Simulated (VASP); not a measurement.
# GaP (F-43m) in VASP: single point with PBE

Aim: the single point of GaP with PBE.

Everything below comes from runs of VASP 6.6.1. Logs are shortened: lines on timing, memory, paths and dates and some standing lists are left out, and cuts for length are marked.

## (1) The cell of the first run

Symmetry: F-43m, No. 216, cubic system. The conventional cell has a = 5.505 Å, b = 5.505 Å, c = 5.505 Å, α = 90.00°, β = 90.00°, γ = 90.00°. Ga (site symmetry -43m) has 4 P at 2.38 Å within 3.1 Å. Within 3.1 Å of P (site symmetry -43m) lie 4 Ga at 2.38 Å.

## (2) Single point, PBE

INCAR reads:

```
SYSTEM = GaP
ALGO = Normal ; EDIFF = 1E-6
ENCUT = 520 ; GGA = PE
ISIF = 2 ; ISMEAR = 0
LASPH = .TRUE. ; LCHARG = .FALSE.
LREAL = .FALSE. ; LWAVE = .FALSE.
NBANDS = 16 ; NELM = 60
PREC = Accurate ; SIGMA = 0.02
```

KPOINTS reads:

```
k-points
0
G
  8 8 8
  0 0 0
```

POSCAR reads:

```
GaP
1.0
    0.0000000000      2.7525584882      2.7525584882
    2.7525584882      0.0000000000      2.7525584882
    2.7525584882      2.7525584882      0.0000000000
Ga P
1 1
Direct
    0.0000000000      0.0000000000      0.0000000000
    0.7500000000      0.7500000000      0.7500000000
```

Potentials or basis: VASP PAW PBE potentials, release 64 (Ga_d, P).

On the command line:

```console
$ cat potpaw_PBE.64/Ga_d/POTCAR potpaw_PBE.64/P/POTCAR > POTCAR
$ mpirun -np 1 vasp_std > vasp.out
```

OUTCAR:

```text
SYSTEM = GaP
   EDIFF = 1E-6
   ENCUT = 520
   GGA = PE
   ISIF = 2
   ISMEAR = 0
   LASPH = .TRUE.
   LREAL = .FALSE.
   NELM = 60
   PREC = Accurate

 ion  position               nearest neighbor table
   1  0.000  0.000  0.000-   2 2.38   2 2.38   2 2.38   2 2.38
   2  0.750  0.750  0.750-   1 2.38   1 2.38   1 2.38   1 2.38

  LATTYP: Found a face centered cubic cell.
 ALAT       =     5.5051169764

  Lattice vectors:

 A1 = (   0.0000000000,   2.7525584882,   2.7525584882)
 A2 = (   2.7525584882,   0.0000000000,   2.7525584882)
 A3 = (   2.7525584882,   2.7525584882,   0.0000000000)

Analysis of symmetry for initial positions (statically):
=====================================================================
 Subroutine PRICEL returns:
 Original cell was already a primitive cell.

 Routine SETGRP: Setting up the symmetry group for a
 face centered cubic supercell.

 Subroutine GETGRP returns: Found 24 space group operations
 (whereof 24 operations were pure point group operations)
 out of a pool of 48 trial point group operations.

The static configuration has the point symmetry T_d .

Analysis of symmetry for dynamics (positions and initial velocities):
=====================================================================
 Subroutine PRICEL returns:
 Original cell was already a primitive cell.

 Routine SETGRP: Setting up the symmetry group for a
 face centered cubic supercell.

 Subroutine GETGRP returns: Found 24 space group operations
 (whereof 24 operations were pure point group operations)
 out of a pool of 48 trial point group operations.

The dynamic configuration has the point symmetry T_d .

 Subroutine INISYM returns: Found 24 space group operations
 (whereof 24 operations are pure point group operations),
 and found     1 'primitive' translations

----------------------------------------------------------------------------------------

                                     Primitive cell

  volume of cell :      41.7099

  direct lattice vectors                    reciprocal lattice vectors
     0.000000000  2.752558488  2.752558488    -0.181649183  0.181649183  0.181649183
     2.752558488  0.000000000  2.752558488     0.181649183 -0.181649183  0.181649183
     2.752558488  2.752558488  0.000000000     0.181649183  0.181649183 -0.181649183

  length of vectors
     3.892705545  3.892705545  3.892705545     0.314625614  0.314625614  0.314625614

  position of ions in fractional coordinates (direct lattice)
[... 79 lines left out ...]
   EDIFF  = 0.1E-05   stopping-criterion for ELM
   LREAL  =      F    real-space projection
   EDIFFG = 0.1E-04   stopping-criterion for IOM
   NSW    =      0    number of steps for IOM
   IBRION =     -1    ionic relax: 0-MD 1-quasi-New 2-CG
   NFREE  =      0    steps in history (QN), initial steepest desc. (CG)
   ISIF   =      2    stress and relaxation
   ISYM   =      2    0-nonsym 1-usesym 2-fastsym
   POTIM  = 0.5000    time-step for ionic-motion
   TEBEG  =    0.0;   TEEND  =   0.0 temperature during run
   PSTRESS=    0.0 pullay stress
   NELECT =      18.0000    total number of electrons
   NUPDOWN=      -1.0000    fix difference up-down
   EMIN   =  10.00;   EMAX   =-10.00  energy-range for DOS
   EFERMI =   0.00;   METHOD = LEGACY
   ISMEAR =     0;   SIGMA  =   0.02  broadening in eV -4-tet -1-fermi 0-gaus
   EFERMI_NEDOS =   21; number of points for ismear=-14 and -15
   IALGO  =     38    algorithm
   IMIX   =      4    mixing-type and parameters
     AMIX     =   0.40;   BMIX     =  1.00
     AMIX_MAG =   1.60;   BMIX_MAG =  1.00
  volume/ion in A,a.u.               =      20.85       140.74
  Fermi-wavevector in a.u.,A,eV,Ry     =   1.237141  2.337857 20.823951  1.530517
  Thomas-Fermi vector in A             =   2.371720
   LORBIT       =      0    0 simple, 1 ext, 2 COOP (PROOUT), +10 PAW based schemes
   GGA     = PE    functional components
   LHFCALC =     F    Hartree Fock is set to
   AEXX    =    0.0000 exact exchange contribution
   IVDW    =     0    specifies the selected vdW correction
   LEPSILON=     F    determine dielectric tensor
   LRPA    =     F    only Hartree local field effects (RPA)
 non-spin polarized calculation
 Gauss-broadening in eV      SIGMA  =   0.02
  energy-cutoff  :      520.00
  volume of cell :       41.71
 maximum number of plane-waves:      1158
 NGX is ok and might be reduce to    30
   NGX = 15   NGY = 15   NGZ = 15

 number of electron      18.0000003 magnetization

 Free energy of the ion-electron system (eV)
  ---------------------------------------------------
  ext. energy  EPLUGINS =         0.00000000
  ---------------------------------------------------
  free energy    TOTEN  =        -9.12558100 eV

  energy without entropy =       -9.12558100  energy(sigma->0) =       -9.12558100

 E-fermi :   4.5106     XC(G=0):  -9.6974

 val. band max:        4.3517592491   @ k =   0.0000   0.0000   0.0000
 cond. band min:       5.9315791554   @ k =   0.0000   0.0000   0.0000
 fundamental gap:      1.5798199063
 Fermi energy:         4.5106407226

 k-point     1 :       0.0000    0.0000    0.0000
  band No.  band energies     occupation
      1     -10.1518      2.00000
      2     -10.1518      2.00000
      3     -10.1518      2.00000
      4     -10.0610      2.00000
      5     -10.0610      2.00000
      6      -7.9190      2.00000
[... 433 lines left out ...]
      3     -10.1129      2.00000
      4     -10.0654      2.00000
      5     -10.0543      2.00000
      6      -5.5609      2.00000
[... 8 lines left out ...]
     15      16.2467      0.00000
     16      16.6887      0.00000

 [... further k-points ...]

------------------------ aborting loop because EDIFF is reached ----------------------------------------

  FORCE on cell =-STRESS in cart. coord.  units (eV):
  Direction    XX          YY          ZZ          XY          YZ          ZX
  --------------------------------------------------------------------------------------
  -------------------------------------------------------------------------------------
  Total       -0.0070653     -0.0070653     -0.0070653     -0.0000000      0.0000000     -0.0000000
  in kB       -0.2713962     -0.2713962     -0.2713962     -0.0000000      0.0000000     -0.0000000
  external PRESSURE =      -0.2713962 kB  Pullay stress =       0.0000000 kB

 VOLUME and BASIS-vectors are now :
 -----------------------------------------------------------------------------
  energy-cutoff  :      520.00
  volume of cell :       41.71
      direct lattice vectors                 reciprocal lattice vectors
     0.000000000  2.752558488  2.752558488    -0.181649183  0.181649183  0.181649183
     2.752558488  0.000000000  2.752558488     0.181649183 -0.181649183  0.181649183
     2.752558488  2.752558488  0.000000000     0.181649183  0.181649183 -0.181649183

 POSITION                                       TOTAL-FORCE (eV/Angst)
 -----------------------------------------------------------------------------------
      0.00000      0.00000      0.00000         0.000000      0.000000      0.000000
      4.12884      4.12884      4.12884        -0.000000     -0.000000     -0.000000
 -----------------------------------------------------------------------------------
    total drift:                               -0.000002     -0.000002     -0.000002

  FREE ENERGIE OF THE ION-ELECTRON SYSTEM (eV)
  ---------------------------------------------------
  free  energy   TOTEN  =        -9.1255810048 eV

  energy  without entropy=       -9.1255810048  energy(sigma->0) =       -9.12558100
```

stdout:

```text
POSCAR found type information on POSCAR GaP
 POSCAR found :  2 types and       2 ions
 scaLAPACK will be used
 LDA part: xc-table for (Slater+PW92), standard interpolation
 POSCAR, INCAR and KPOINTS ok, starting setup
 FFT: planning ... GRIDC
 FFT: planning ... GRID_SOFT
 FFT: planning ... GRID
 WAVECAR not read
 entering main loop
```

Run time: 17 s. Hardware: 1 thread of Intel Xeon Platinum 8488C (Sapphire Rapids), shared host; peak memory 0.17 GiB.

Results:

```yaml
Free_energy: -9.1256 eV
Pressure: 0.0 GPa
Band_gap_on_the_k_mesh: 1.58 eV, direct
```

A k mesh can miss the band edges. PBE gaps usually lie below the measured ones, often by a third to a half.
